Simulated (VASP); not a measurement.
# ZnO in VASP: further runs, part 2 of 2

VASP 6.6.1. Earlier steps stand in the parts before.

### 3 Single point, HSE06 (strain -5.8%)

Input file POSCAR:

```
ZnO
1.0
    0.0000000000      2.0104384674      2.0104384674
    2.0104384674      0.0000000000      2.0104384674
    2.0104384674      2.0104384674      0.0000000000
Zn O
1 1
Direct
    0.0000000000      0.0000000000      0.0000000000
    0.5000000000      0.5000000000      0.5000000000
```

Input file INCAR.step1:

```
PREC = Accurate
ENCUT = 520
EDIFF = 1E-5
ISMEAR = 0
SIGMA = 0.01
LREAL = False
LASPH = True
NELM = 100
ALGO = Normal
ISIF = 2
LWAVE = True
GGA = PE
NBANDS = 16
```

Input file INCAR.step2:

```
PREC = Accurate
ENCUT = 520
EDIFF = 1E-6
ISMEAR = 0
SIGMA = 0.01
LREAL = False
LASPH = True
NELM = 100
ALGO = Normal
ISIF = 2
LWAVE = False
LCHARG = True
GGA = PE
LHFCALC = True
HFSCREEN = 0.2079
PRECFOCK = Normal
LELF = True
LVHAR = True
ISTART = 1
NBANDS = 16
```

Input file KPOINTS:

```
regular mesh
0
Gamma
  8 8 8
```

Potentials or basis: VASP PAW PBE potentials, release 64 (Zn, O).

Command:

```console
> cat potpaw_PBE.64/Zn/POTCAR potpaw_PBE.64/O/POTCAR > POTCAR
> cp INCAR.step1 INCAR
> mpirun -np 1 vasp_std > vasp.out
> cp INCAR.step2 INCAR
> mpirun -np 1 vasp_std > vasp.out
```

OUTCAR:

```text
PREC = Accurate
   ENCUT = 520
   EDIFF = 1E-6
   ISMEAR = 0
   LREAL = False
   LASPH = True
   NELM = 100
   ISIF = 2
   GGA = PE
   LHFCALC = True
   HFSCREEN = 0.2079
   PRECFOCK = Normal
   ISTART = 1

 ion  position               nearest neighbor table
   1  0.000  0.000  0.000-   2 2.01   2 2.01   2 2.01   2 2.01   2 2.01   2 2.01
   2  0.500  0.500  0.500-   1 2.01   1 2.01   1 2.01   1 2.01   1 2.01   1 2.01

  LATTYP: Found a face centered cubic cell.
 ALAT       =     4.0208769348

  Lattice vectors:

 A1 = (   0.0000000000,   2.0104384674,   2.0104384674)
 A2 = (   2.0104384674,   0.0000000000,   2.0104384674)
 A3 = (   2.0104384674,   2.0104384674,   0.0000000000)

Analysis of symmetry for initial positions (statically):
=====================================================================
 Subroutine PRICEL returns:
 Original cell was already a primitive cell.

 Routine SETGRP: Setting up the symmetry group for a
 face centered cubic supercell.

 Subroutine GETGRP returns: Found 48 space group operations
 (whereof 48 operations were pure point group operations)
 out of a pool of 48 trial point group operations.

The static configuration has the point symmetry O_h .

Analysis of symmetry for dynamics (positions and initial velocities):
=====================================================================
 Subroutine PRICEL returns:
 Original cell was already a primitive cell.

 Routine SETGRP: Setting up the symmetry group for a
 face centered cubic supercell.

 Subroutine GETGRP returns: Found 48 space group operations
 (whereof 48 operations were pure point group operations)
 out of a pool of 48 trial point group operations.

The dynamic configuration has the point symmetry O_h .

 Subroutine INISYM returns: Found 48 space group operations
 (whereof 48 operations are pure point group operations),
 and found     1 'primitive' translations

[... 121 lines left out ...]
   PRECFOCK=normal    Normal, Fast or Accurate (Low or Medium for compatibility)
   ENCUT4O =  -1.0   cutoff for four orbital integrals eV
   NKREDX  =     1    reduce k-point grid by
   NKREDY  =     1    reduce k-point grid by
   NKREDZ  =     1    reduce k-point grid by
   AEXX    =    0.2500 exact exchange contribution
   HFSCREEN=    0.2079 screening length (either q_TF or 0.3 A-1)
   HFSCREENC=   0.2079 screening length for correlation (either q_TF or 0.3 A-1)
   ENCUTFOCK=  -1.0 apply spherical cutoff to Coloumb kernel
   IVDW    =     0    specifies the selected vdW correction
   LEPSILON=     F    determine dielectric tensor
   LRPA    =     F    only Hartree local field effects (RPA)
 non-spin polarized calculation
 Gauss-broadening in eV      SIGMA  =   0.01
  energy-cutoff  :      520.00
  volume of cell :       16.25
 maximum number of plane-waves:       445
 NGX is ok and might be reduce to    24

 number of electron      17.9999989 magnetization

 Free energy of the ion-electron system (eV)
  ---------------------------------------------------
  ext. energy  EPLUGINS =         0.00000000
  ---------------------------------------------------
  free energy    TOTEN  =       -10.59776857 eV

  energy without entropy =      -10.59776857  energy(sigma->0) =      -10.59776857

 E-fermi :   3.5594     XC(G=0): -10.8701

 val. band max:        3.5132525487   @ k =   0.5000   0.0000   0.0000
 cond. band min:       7.3194796390   @ k =   0.0000   0.0000   0.0000
 fundamental gap:      3.8062270904
 Fermi energy:         3.5594082217

 k-point     1 :       0.0000    0.0000    0.0000
  band No.  band energies     occupation
      1     -18.5321      2.00000
      2      -2.8108      2.00000
      3      -2.8108      2.00000
      4      -2.8108      2.00000
      5      -2.6167      2.00000
      6      -2.6167      2.00000
[... 433 lines left out ...]
      3      -4.1302      2.00000
      4      -4.0166      2.00000
      5      -2.2155      2.00000
      6      -2.1716      2.00000
[... 8 lines left out ...]
     15      29.9471      0.00000
     16      34.8903      0.00000

 [... further k-points ...]

------------------------ aborting loop because EDIFF is reached ----------------------------------------

  FORCE on cell =-STRESS in cart. coord.  units (eV):
  Direction    XX          YY          ZZ          XY          YZ          ZX
  --------------------------------------------------------------------------------------
  -------------------------------------------------------------------------------------
  Total        5.5980503      5.5980503      5.5980503      0.0000000     -0.0000000     -0.0000000
  in kB      551.8804725    551.8804725    551.8804725      0.0000000     -0.0000000     -0.0000000
  external PRESSURE =     551.8804725 kB  Pullay stress =       0.0000000 kB

 VOLUME and BASIS-vectors are now :
 -----------------------------------------------------------------------------
  energy-cutoff  :      520.00
  volume of cell :       16.25
      direct lattice vectors                 reciprocal lattice vectors
     0.000000000  2.010438467  2.010438467    -0.248701966  0.248701966  0.248701966
     2.010438467  0.000000000  2.010438467     0.248701966 -0.248701966  0.248701966
     2.010438467  2.010438467  0.000000000     0.248701966  0.248701966 -0.248701966

 POSITION                                       TOTAL-FORCE (eV/Angst)
 -----------------------------------------------------------------------------------
      0.00000      0.00000      0.00000        -0.000000     -0.000000     -0.000000
      2.01044      2.01044      2.01044         0.000000      0.000000      0.000000
 -----------------------------------------------------------------------------------
    total drift:                                0.000015      0.000015      0.000017

  FREE ENERGIE OF THE ION-ELECTRON SYSTEM (eV)
  ---------------------------------------------------
  free  energy   TOTEN  =       -10.5977685731 eV

  energy  without entropy=      -10.5977685731  energy(sigma->0) =      -10.59776857
```

OUTCAR.step1:

```text
PREC = Accurate
   ENCUT = 520
   EDIFF = 1E-5
   ISMEAR = 0
   LREAL = False
[... 679 lines left out ...]
      0.00000      0.00000      0.00000         0.000000      0.000000      0.000000
      2.01044      2.01044      2.01044         0.000000     -0.000000      0.000000
 -----------------------------------------------------------------------------------
    total drift:                                0.000000     -0.000000     -0.000000

  FREE ENERGIE OF THE ION-ELECTRON SYSTEM (eV)
  ---------------------------------------------------
  free  energy   TOTEN  =        -7.9592880665 eV

  energy  without entropy=       -7.9592880665  energy(sigma->0) =       -7.95928807
```

It took 2 h on 1 thread of Oxide Virtual Turin-like, shared host; peak memory 0.22 GiB.

Results:

```yaml
Free_energy: -10.5978 eV
Pressure: 55.2 GPa
Band_gap_on_the_k_mesh: 3.81 eV (least direct gap 5.83 eV)
```

Caveat: the cell differs from its parent crystal (strain -5.8%); the cell stands under pressure; the structure was generated, so it needn't be the stable form of ZnO; the PAW data sets were made with another functional, which shifts forces and pressure a little.
